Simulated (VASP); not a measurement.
# HfSi2B4 (I4/mmm) in VASP: further runs, part 2 of 2

VASP 6.6.1.

**4. Single point, PBE**

This run uses another cell than the first one, of 11.33 Å³/atom.

INCAR reads:

```
SYSTEM = HfSi2B4
PREC     = Accurate       ! precision mode
ENCUT    = 500            ! plane-wave cutoff, eV
EDIFF    = 1E-6           ! SCF threshold, eV
ISMEAR   = 0              ! smearing method
SIGMA    = 0.2            ! smearing width, eV
LREAL    = .False.        ! projectors in reciprocal space
LASPH    = .True.         ! aspherical terms in the spheres
NELM     = 120            ! most SCF steps
ALGO     = Normal         ! electronic algorithm
ISIF     = 2              ! what is computed and relaxed
LWAVE    = .False.        ! write WAVECAR
LCHARG   = .False.        ! write CHGCAR
GGA      = PE             ! functional
NBANDS   = 24             ! bands
GGA_COMPAT= .False.
```

KPOINTS reads:

```
Automatic mesh
0
Gamma
  5 5 5
  0 0 0
```

POSCAR reads:

```
HfSi2B4
1.0
   -2.3808408342      2.3808408342      3.4968159723
    2.3808408342     -2.3808408342      3.4968159723
    2.3808408342      2.3808408342     -3.4968159723
Hf Si B
1 2 4
Direct
    0.5000000000      0.5000000000      0.0000000000
    0.8500155316      0.8500155316      0.0000000000
    0.1499844684      0.1499844684      0.0000000000
    0.7500000000      0.2500000000      0.5000000000
    0.2500000000      0.7500000000      0.5000000000
    0.5000000000      0.0000000000      0.5000000000
    0.0000000000      0.5000000000      0.5000000000
```

Potentials or basis: VASP PAW PBE potentials, release 64 (Hf_pv, Si, B).

Launch:

```bash
cat potpaw_PBE.64/Hf_pv/POTCAR potpaw_PBE.64/Si/POTCAR potpaw_PBE.64/B/POTCAR > POTCAR
mpirun -np 1 vasp_std > vasp.out
```

OUTCAR:

```text
SYSTEM = HfSi2B4
   PREC = Accurate
   ENCUT = 500
   EDIFF = 1E-6
   ISMEAR = 0
   LREAL = .False.
   LASPH = .True.
   NELM = 120
   ISIF = 2
   GGA = PE

 ion  position               nearest neighbor table
   1  0.500  0.500  0.000-   6 2.38   7 2.38   6 2.38   7 2.38   2 2.45   3 2.45   5 2.95   4 2.95
                             4 2.95   5 2.95   5 2.95   4 2.95   4 2.95   5 2.95
   2  0.850  0.850  0.000-   3 2.10   1 2.45   4 2.48   5 2.48   4 2.48   5 2.48   6 2.60   7 2.60
                             6 2.60   7 2.60
   3  0.150  0.150  0.000-   2 2.10   1 2.45   4 2.48   5 2.48   4 2.48   5 2.48   6 2.60   7 2.60
                             7 2.60   6 2.60
   4  0.750  0.250  0.500-   6 1.75   7 1.75   2 2.48   3 2.48   2 2.48   3 2.48   1 2.95   1 2.95
                             1 2.95   1 2.95
   5  0.250  0.750  0.500-   6 1.75   7 1.75   2 2.48   3 2.48   2 2.48   3 2.48   1 2.95   1 2.95
                             1 2.95   1 2.95
   6  0.500  0.000  0.500-   4 1.75   5 1.75   1 2.38   1 2.38   2 2.60   3 2.60   3 2.60   2 2.60

   7  0.000  0.500  0.500-   4 1.75   5 1.75   1 2.38   1 2.38   2 2.60   3 2.60   2 2.60   3 2.60

  LATTYP: Found a body centered tetragonal cell.
 ALAT       =     4.7616816684
 C/A-ratio  =     1.4687315179

[... 191 lines left out ...]
  band No.  band energies     occupation
      1     -23.1781      2.00000
      2     -23.0281      2.00000
      3     -23.0281      2.00000
      4      -6.2694      2.00000
      5      -0.5100      2.00000
      6       0.0716      2.00000
[... 475 lines left out ...]
     23      11.8091      0.00000
     24      13.2781      0.00000

------------------------ aborting loop because EDIFF is reached ----------------------------------------

  FORCE on cell =-STRESS in cart. coord.  units (eV):
  Direction    XX          YY          ZZ          XY          YZ          ZX
  --------------------------------------------------------------------------------------
  -------------------------------------------------------------------------------------
  Total       -0.0002409     -0.0002409      0.0491887      0.0000000     -0.0000000      0.0000000
  in kB       -0.0048688     -0.0048688      0.9939911      0.0000000     -0.0000000      0.0000000
  external PRESSURE =       0.3280845 kB  Pullay stress =       0.0000000 kB

 VOLUME and BASIS-vectors are now :
 -----------------------------------------------------------------------------
  energy-cutoff  :      500.00
  volume of cell :       79.29
      direct lattice vectors                 reciprocal lattice vectors
    -2.380840834  2.380840834  3.496815972     0.000000000  0.210009839  0.142987222
     2.380840834 -2.380840834  3.496815972     0.210009839  0.000000000  0.142987222
     2.380840834  2.380840834 -3.496815972     0.210009839  0.210009839  0.000000000

 POSITION                                       TOTAL-FORCE (eV/Angst)
 -----------------------------------------------------------------------------------
      0.00000      0.00000      3.49682         0.000000      0.000000     -0.000000
      0.00000      0.00000      5.94470        -0.000000     -0.000000      0.041145
      0.00000      0.00000      1.04894        -0.000000     -0.000000     -0.041145
      0.00000      2.38084      1.74841         0.000000      0.000000      0.000000
      2.38084      0.00000      1.74841         0.000000      0.000000      0.000000
      0.00000      2.38084      0.00000         0.000000      0.000000     -0.000000
      2.38084      0.00000      0.00000         0.000000      0.000000     -0.000000
 -----------------------------------------------------------------------------------
    total drift:                                0.000000      0.000000      0.000000

  FREE ENERGIE OF THE ION-ELECTRON SYSTEM (eV)
  ---------------------------------------------------
  free  energy   TOTEN  =       -44.3961666188 eV

  energy  without entropy=      -44.3643606984  energy(sigma->0) =      -44.38026366
```

It took 38 s on 1 thread of Intel Xeon 8481C, shared host; peak memory 0.22 GiB.

Results:

```yaml
Free_energy: -44.3962 eV
Pressure: 0.0 GPa
Largest_force: 0.041 eV/Å
Band_gap_on_the_k_mesh: zero (bands 15 and 16 overlap by 3.09 eV)
```

Forces in eV/Å, atoms in the order of the input:
```
Hf   0.000  0.000  0.000
Si   0.000  0.000  0.041
Si   0.000  0.000 -0.041
B    0.000  0.000  0.000
B    0.000  0.000  0.000
B    0.000  0.000  0.000
B    0.000  0.000  0.000
```

Caveat: spin-orbit coupling is left out, which moves the levels of the heavy elements.

**5. The runs side by side**

| task | cell | k mesh | gap on the mesh (eV) | pressure (GPa) | largest force (eV/Å) |
| --- | --- | --- | --- | --- | --- |
| single point | a = 6.296 Å, angles 139.4, 139.4, 58.8°, 7 atoms, atomic positions A | 6 × 6 × 6 | none | 0.5 | 0.09 |
| relaxation of cell and atoms | relaxed from a = 4.834 Å, angles 122.1, 122.1, 86.3°, 7 atoms, atomic positions B | 5 × 5 × 5 | none | -0.3 | 0.01 |
| single point | a = 4.854 Å, angles 121.3, 121.3, 87.8°, 7 atoms, atomic positions C | 5 × 5 × 5 | none | 0.0 | 0.04 |

Alike in all rows: level PBE; potentials or basis VASP PAW PBE potentials, release 64 (Hf_pv, Si, B); no spin polarisation; cutoff (eV) 500; smearing gaussian 0.2 eV.

Caveats: spin-orbit coupling is left out, which moves the levels of the heavy elements.

Total energies depend on the potentials used, so only differences within one code and one set of settings carry meaning.
